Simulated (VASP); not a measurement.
# WSe2 (P-1) in VASP: single point with PBE

Aim: the single point of WSe2 with PBE.

Everything below comes from runs of VASP 6.6.1. Logs are shortened: lines on timing, memory, paths and dates and some standing lists are left out, and cuts for length are marked.

### 1 The cell of the first run

The typed cell holds 6 atoms: a = 3.290 Å, b = 3.276 Å, c = 12.970 Å, α = 89.79°, β = 89.43°, γ = 119.57°.

### 2 Single point, PBE (equal xy, yz and zx shear strains of +1 %)

INCAR reads:

```
SYSTEM = WSe2
  PREC = Accurate
  ENCUT = 520
  EDIFF = 1E-6
  ISMEAR = -1
  SIGMA = 0.08
  LREAL = .False.
  LASPH = .True.
  NELM = 100
  ALGO = Normal
  ISIF = 2
  LWAVE = .False.
  LCHARG = .True.
  GGA = PE
  LELF = .True.
  LVHAR = .True.
  NBANDS = 35
```

KPOINTS reads:

```
regular mesh
0
Gamma
  11 11 3
  0 0 0
```

POSCAR reads:

```
WSe2
1.0
    3.2899984505      0.0164499922      0.0164499922
   -1.6307531140      2.8409972404      0.0060211151
    0.0648500000      0.0648500000     12.9700000000
W Se
2 4
Direct
    0.3333333333      0.6666666667      0.2500000000
    0.6666666667      0.3333333333      0.7500000000
    0.3333333333      0.6666666667      0.6210000000
    0.6666666667      0.3333333333      0.1210000000
    0.3333333333      0.6666666667      0.8790000000
    0.6666666667      0.3333333333      0.3790000000
```

Potentials or basis: VASP PAW PBE potentials, release 64 (W_sv, Se).

The run is started by

```
cat potpaw_PBE.64/W_sv/POTCAR potpaw_PBE.64/Se/POTCAR > POTCAR
mpirun -np 1 vasp_std > vasp.out
```

OUTCAR:

```text
SYSTEM = WSe2
   PREC = Accurate
   ENCUT = 520
   EDIFF = 1E-6
   ISMEAR = -1
   LREAL = .False.
   LASPH = .True.
   NELM = 100
   ISIF = 2
   GGA = PE

 ion  position               nearest neighbor table
   1  0.333  0.667  0.250-   4 2.52   6 2.52   4 2.52   6 2.53   6 2.54   4 2.55
   2  0.667  0.333  0.750-   5 2.52   3 2.52   5 2.52   3 2.53   3 2.54   5 2.55
   3  0.333  0.667  0.621-   2 2.52   2 2.53   2 2.54
   4  0.667  0.333  0.121-   1 2.52   1 2.52   1 2.55
   5  0.333  0.667  0.879-   2 2.52   2 2.52   2 2.55
   6  0.667  0.333  0.379-   1 2.52   1 2.53   1 2.54

  LATTYP: Found a triclinic cell.
 ALAT       =     5.6985869323
 B/A-ratio  =     0.5748386815
 C/A-ratio  =     2.2760597320
 COS(alpha) =     0.0036852528
 COS(beta)  =     0.0100244988
 COS(gamma) =     0.8647750968

  Lattice vectors:

 A1 = (   0.0284922225,   5.6984444730,   0.0284922224)
 A2 = (  -1.6307531140,   2.8409972404,   0.0060211151)
 A3 = (   0.0648500000,   0.0648500000,  12.9700000000)

Analysis of symmetry for initial positions (statically):
=====================================================================
 Subroutine PRICEL returns:
 Original cell was already a primitive cell.

 Routine SETGRP: Setting up the symmetry group for a
 triclinic supercell.

 Subroutine GETGRP returns: Found  2 space group operations
 (whereof  2 operations were pure point group operations)
 out of a pool of  2 trial point group operations.

The static configuration has the point symmetry S_2 .

Analysis of symmetry for dynamics (positions and initial velocities):
=====================================================================
 Subroutine PRICEL returns:
 Original cell was already a primitive cell.

 Routine SETGRP: Setting up the symmetry group for a
 triclinic supercell.

 Subroutine GETGRP returns: Found  2 space group operations
 (whereof  2 operations were pure point group operations)
 out of a pool of  2 trial point group operations.

The dynamic configuration has the point symmetry S_2 .

 Subroutine INISYM returns: Found  2 space group operations
 (whereof  2 operations are pure point group operations),
 and found     1 'primitive' translations

----------------------------------------------------------------------------------------

                                     Primitive cell

  volume of cell :     121.5709

  direct lattice vectors                    reciprocal lattice vectors
     3.289998451  0.016449992  0.016449992     0.303093523  0.173982946 -0.002385382
    -1.630753114  2.840997240  0.006021115    -0.001746221  0.350990436 -0.001746221
     0.064850000  0.064850000 12.970000000    -0.000383606 -0.000383606  0.077104838

  length of vectors
     3.290080699  3.275768199 12.970324246     0.349487395  0.350999123  0.077106747

  position of ions in fractional coordinates (direct lattice)
     0.333333333  0.666666667  0.250000000
     0.666666667  0.333333333  0.750000000
     0.333333333  0.666666667  0.621000000
     0.666666667  0.333333333  0.121000000
     0.333333333  0.666666667  0.879000000
     0.666666667  0.333333333  0.379000000

  ion indices of the primitive-cell ions
   primitive index   ion index
                 1           1
                 2           2
                 3           3
                 4           4
                 5           5
                 6           6

----------------------------------------------------------------------------------------

 KPOINTS: regular mesh

Automatic generation of k-mesh.
 Grid dimensions read from file:
 generate k-points for:   11   11    3

 Generating k-lattice:

  Cartesian coordinates                     Fractional coordinates (reciprocal lattice)
     0.027553957  0.015816631 -0.000216853     0.090909091  0.000000000  0.000000000
    -0.000158747  0.031908221 -0.000158747     0.000000000  0.090909091  0.000000000
    -0.000127869 -0.000127869  0.025701613    -0.000000000  0.000000000  0.333333333

  Length of vectors
     0.031771581  0.031909011  0.025702249

  Shift w.r.t. Gamma in fractional coordinates (k-lattice)
     0.000000000  0.000000000  0.000000000

 Subroutine IBZKPT returns following result:
 ===========================================

 Found    182 irreducible k-points:

 Following reciprocal coordinates:
            Coordinates               Weight
  0.000000  0.000000  0.000000      1.000000
  0.090909 -0.000000  0.000000      2.000000
  0.181818 -0.000000 -0.000000      2.000000
  0.272727  0.000000 -0.000000      2.000000
  0.363636  0.000000 -0.000000      2.000000
  0.454545 -0.000000  0.000000      2.000000
[... 16 lines left out ...]
  0.454545  0.181818  0.000000      2.000000
 -0.454545  0.181818  0.000000      2.000000
 [... further k-points ...]
   k-points           NKPTS =    182   k-points in BZ     NKDIM =    182   number of bands    NBANDS=     35
   number of dos      NEDOS =    301   number of ions     NIONS =      6
   total plane-waves  NPLWV =  55296
   dimension x,y,z NGX =    24 NGY =   24 NGZ =   96
   dimension x,y,z NGXF=    48 NGYF=   48 NGZF=  192
   ions per type =               2   4
   NGX,Y,Z   is equivalent  to a cutoff of  12.13, 12.18, 12.30 a.u.
   NGXF,Y,Z  is equivalent  to a cutoff of  24.25, 24.36, 24.61 a.u.
 SYSTEM =  WSe2
   PREC   = accura    normal or accurate (medium, high low for compatibility)
   ISTART =      0    job   : 0-new  1-cont  2-samecut
   ICHARG =      2    charge: 1-file 2-atom 10-const
   ISPIN  =      1    spin polarized calculation?
   LNONCOLLINEAR =      F non collinear calculations
   LSORBIT =      F    spin-orbit coupling
   LASPH  =      T    aspherical Exc in radial PAW
   ENCUT  =  520.0 eV  38.22 Ry    6.18 a.u.   6.12  6.09 24.12*2*pi/ulx,y,z
   NELM   =    100;   NELMIN=  2; NELMDL= -5     # of ELM steps
   EDIFF  = 0.1E-05   stopping-criterion for ELM
   LREAL  =      F    real-space projection
   EDIFFG = 0.1E-04   stopping-criterion for IOM
   NSW    =      0    number of steps for IOM
   IBRION =     -1    ionic relax: 0-MD 1-quasi-New 2-CG
   NFREE  =      0    steps in history (QN), initial steepest desc. (CG)
   ISIF   =      2    stress and relaxation
   ISYM   =      2    0-nonsym 1-usesym 2-fastsym
   POTIM  = 0.5000    time-step for ionic-motion
   TEBEG  =    0.0;   TEEND  =   0.0 temperature during run
   PSTRESS=    0.0 pullay stress
   NELECT =      52.0000    total number of electrons
   NUPDOWN=      -1.0000    fix difference up-down
   EMIN   =  10.00;   EMAX   =-10.00  energy-range for DOS
   EFERMI =   0.00;   METHOD = LEGACY
   ISMEAR =    -1;   SIGMA  =   0.08  broadening in eV -4-tet -1-fermi 0-gaus
   EFERMI_NEDOS =   21; number of points for ismear=-14 and -15
   IALGO  =     38    algorithm
   IMIX   =      4    mixing-type and parameters
     AMIX     =   0.40;   BMIX     =  1.00
     AMIX_MAG =   1.60;   BMIX_MAG =  1.00
  volume/ion in A,a.u.               =      20.26       136.73
  Fermi-wavevector in a.u.,A,eV,Ry     =   1.233482  2.330943 20.700958  1.521478
  Thomas-Fermi vector in A             =   2.368210
   LORBIT       =      0    0 simple, 1 ext, 2 COOP (PROOUT), +10 PAW based schemes
   GGA     = PE    functional components
   LHFCALC =     F    Hartree Fock is set to
   AEXX    =    0.0000 exact exchange contribution
   IVDW    =     0    specifies the selected vdW correction
   LEPSILON=     F    determine dielectric tensor
   LRPA    =     F    only Hartree local field effects (RPA)
 non-spin polarized calculation
  energy-cutoff  :      520.00
  volume of cell :      121.57
 maximum number of plane-waves:      3307
   NGX = 13   NGY = 13   NGZ = 49

 number of electron      51.9999992 magnetization

 Free energy of the ion-electron system (eV)
  ---------------------------------------------------
  ext. energy  EPLUGINS =         0.00000000
  ---------------------------------------------------
  free energy    TOTEN  =       -43.11521808 eV

  energy without entropy =      -43.11511775  energy(sigma->0) =      -43.11516792

 E-fermi :   6.7044     XC(G=0): -10.7554

 val. band max:        6.2749118550   @ k =   0.0000   0.0000   0.0000
 cond. band min:       7.2186588560   @ k =  -0.1818   0.3636  -0.0000
 fundamental gap:      0.9437470010
 Fermi energy:         6.7043519296

 k-point     1 :       0.0000    0.0000    0.0000
  band No.  band energies     occupation
      1     -68.0595      2.00000
      2     -68.0595      2.00000
      3     -32.3059      2.00000
      4     -32.3058      2.00000
      5     -32.1889      2.00000
      6     -32.1889      2.00000
[... 27 lines left out ...]
     34       9.2622      0.00000
     35      10.7640      0.00000

 k-point     2 :       0.0909   -0.0000    0.0000
  band No.  band energies     occupation
      1     -68.0587      2.00000
      2     -68.0587      2.00000
      3     -32.3024      2.00000
      4     -32.3024      2.00000
      5     -32.2067      2.00000
      6     -32.2067      2.00000
[... 27 lines left out ...]
     34       9.2459      0.00000
     35      11.4733      0.00000

 k-point     3 :       0.1818   -0.0000   -0.0000
  band No.  band energies     occupation
      1     -68.0566      2.00000
      2     -68.0566      2.00000
      3     -32.2930      2.00000
      4     -32.2930      2.00000
      5     -32.2555      2.00000
      6     -32.2555      2.00000
[... 27 lines left out ...]
     34       9.7419      0.00000
     35      12.4414      0.00000
[... 723 lines left out ...]
 k-point    23 :       0.4545    0.1818    0.0000
  band No.  band energies     occupation
      1     -68.0489      2.00000
      2     -68.0489      2.00000
      3     -32.3904      2.00000
      4     -32.3904      2.00000
      5     -32.2692      2.00000
      6     -32.2692      2.00000
[... 27 lines left out ...]
     34      11.0273      0.00000
     35      11.0678      0.00000

 k-point    24 :      -0.4545    0.1818    0.0000
  band No.  band energies     occupation
      1     -68.0501      2.00000
      2     -68.0501      2.00000
      3     -32.3692      2.00000
      4     -32.3692      2.00000
      5     -32.2645      2.00000
      6     -32.2645      2.00000
[... 27 lines left out ...]
     34      11.0465      0.00000
     35      11.7089      0.00000

 [... further k-points ...]

------------------------ aborting loop because EDIFF is reached ----------------------------------------

  FORCE on cell =-STRESS in cart. coord.  units (eV):
  Direction    XX          YY          ZZ          XY          YZ          ZX
  --------------------------------------------------------------------------------------
  -------------------------------------------------------------------------------------
  Total        2.8125648      2.8199629      3.6627446     -0.6514979     -1.0185622     -1.0187614
  in kB       37.0666709     37.1641708     48.2711548     -8.5860625    -13.4235883    -13.4262133
  external PRESSURE =      40.8339988 kB  Pullay stress =       0.0000000 kB

 VOLUME and BASIS-vectors are now :
 -----------------------------------------------------------------------------
  energy-cutoff  :      520.00
  volume of cell :      121.57
      direct lattice vectors                 reciprocal lattice vectors
     3.289998451  0.016449992  0.016449992     0.303093523  0.173982946 -0.002385382
    -1.630753114  2.840997240  0.006021115    -0.001746221  0.350990436 -0.001746221
     0.064850000  0.064850000 12.970000000    -0.000383606 -0.000383606  0.077104838

 POSITION                                       TOTAL-FORCE (eV/Angst)
 -----------------------------------------------------------------------------------
      0.02571      1.91569      3.25200        -0.069006      0.001207      0.007422
      1.69839      1.00660      9.74047         0.069006     -0.001207     -0.007422
      0.04977      1.93975      8.06387         0.104291      0.140120     -0.220425
      1.65759      0.96581      1.58234         0.174852      0.138887     -0.228097
      0.06650      1.95648     11.41013        -0.174852     -0.138887      0.228097
      1.67433      0.98254      4.92860        -0.104291     -0.140120      0.220425
 -----------------------------------------------------------------------------------
    total drift:                                0.000000      0.000000     -0.000000

  FREE ENERGIE OF THE ION-ELECTRON SYSTEM (eV)
  ---------------------------------------------------
  free  energy   TOTEN  =       -43.1152180823 eV

  energy  without entropy=      -43.1151177500  energy(sigma->0) =      -43.11516792
```

Run time: 9.3 min. Hardware: 1 thread of Intel Xeon Platinum 8488C (Sapphire Rapids), shared host; peak memory 0.67 GiB.

What came out:

```yaml
Free_energy: -43.1152 eV
Pressure: 4.1 GPa
Largest_force: 0.319 eV/Å
Band_gap_on_the_k_mesh: 0.94 eV (least direct gap 1.72 eV)
```

Forces in eV/Å, atoms in the order of the input:
```
W   -0.069  0.001  0.007
W    0.069 -0.001 -0.007
Se   0.104  0.140 -0.220
Se   0.175  0.139 -0.228
Se  -0.175 -0.139  0.228
Se  -0.104 -0.140  0.220
```

Caveat: the cell differs from its parent crystal (equal xy, yz and zx shear strains of +1 %); the cell stands under pressure; spin-orbit coupling is left out, which moves the levels of the heavy elements. A k mesh can miss the band edges.
